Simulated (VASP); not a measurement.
A run of VASP 6.6.1 is set up as follows.

File INCAR:

```
SYSTEM = B16As15
ALGO = Normal ; EDIFF = 1E-6
ENCUT = 420 ; GGA = PE
GGA_COMPAT = .FALSE. ; ISIF = 2
ISMEAR = -1 ; LASPH = .TRUE.
LCHARG = .FALSE. ; LREAL = Auto
LWAVE = .FALSE. ; NBANDS = 82
NELECT = 122.0 ; NELM = 120
PREC = Accurate ; SIGMA = 0.01
```

Contents of KPOINTS:

```
k-points
0
G
  1 1 1
  0 0 0
```

POSCAR

```
B16As15
1.0
   -4.8093417967      4.8093417967     -4.8093417967
    4.8093417967      4.8093417967      4.8093417967
    4.8093417967     -4.8093417967     -4.8093417967
B As
16 15
Direct
    0.0008112728      0.0005124035      0.7506878752
   -0.0007958415      0.2505542218      0.5001318004
    0.0007934128      0.5010957821      0.2500676961
    0.0218040917      0.7726071078      0.0221738384
    0.2508106515      0.0016200444      0.5017453639
    0.2508097907      0.2521695025      0.2512010952
    0.2497333151      0.5011068977      0.0011981773
    0.2497442751      0.7516139716      0.7506707219
    0.5013274466      0.0015891460      0.2511609288
    0.4997387816      0.2505438470     -0.0004674312
    0.4786376215      0.5011416289      0.7507279885
    0.4997355758      0.7499587095      0.5001458576
    0.7503107300      0.0005281420      0.0012277586
    0.7503014164      0.2292806650      0.7506814675
    0.7502815814      0.5010744987      0.4788231022
    0.7503005974      0.7516247914      0.2500947655
   -0.0019860074     -0.0002650823     -0.0015851751
    0.0012424559      0.2533400663      0.7506778472
    0.0012375960      0.5010923754      0.5029148616
   -0.0019968620      0.7488214107      0.2492920548
    0.2502628126      0.0010727926      0.7506528527
    0.2516574714      0.2501728062      0.4997538640
    0.2502553850      0.5010734072      0.2506436552
    0.2489045503      0.7488005844     -0.0016324330
    0.4993178303      0.0023889708      0.4997034735
    0.4993240612      0.2501198585      0.2519450913
    0.5025581026      0.5011025596      0.0016105181
    0.5025611724      0.7520363772      0.7507066249
    0.7502914455      0.0010636287      0.2506450176
    0.7502778912      0.2533156918      0.0016066949
    0.7502955511      0.7520375672      0.5029182441
```

Potentials or basis: VASP PAW PBE potentials, release 64 (B, As).

Run with:

```sh
$ cat potpaw_PBE.64/B/POTCAR potpaw_PBE.64/As/POTCAR > POTCAR
$ mpirun -np 1 vasp_gam > vasp.out
```

Estimate the largest force.

0.196 eV/Å.

Forces on the atoms (eV/Å):
```
B    0.061 -0.165  0.062
B    0.166  0.061 -0.063
B    0.061 -0.063  0.165
B    0.018  0.017 -0.017
B   -0.064  0.170  0.062
B   -0.064 -0.061 -0.171
B   -0.063  0.061  0.166
B   -0.062 -0.168 -0.060
B    0.169 -0.061  0.060
B    0.062  0.167 -0.063
B    0.010 -0.017  0.017
B    0.062  0.064 -0.166
B   -0.169  0.062  0.064
B   -0.015 -0.014 -0.011
B   -0.013  0.014  0.013
B   -0.167 -0.064 -0.063
As  -0.078 -0.075  0.157
As   0.070  0.143  0.077
As   0.073 -0.079 -0.147
As  -0.078 -0.155  0.078
As   0.013  0.004  0.000
As  -0.152  0.081 -0.080
As   0.014  0.006  0.000
As  -0.158 -0.082  0.082
As   0.073  0.076  0.140
As   0.078 -0.149 -0.079
As  -0.076  0.077 -0.152
As  -0.079  0.152 -0.072
As   0.019  0.004  0.000
As   0.146  0.074  0.077
As   0.145 -0.080 -0.074
```

Caveat: the k points lie up to 0.92 Å⁻¹ apart, too coarse for converged energies, forces and pressures; the cell carries a net charge on a neutralising background, which shifts energy and pressure.

Timing: the PBE single point behind this (31 atoms in its input) took 99 s (wall time) on one MPI rank of Intel Xeon (Emerald Rapids). The host was shared with other jobs.
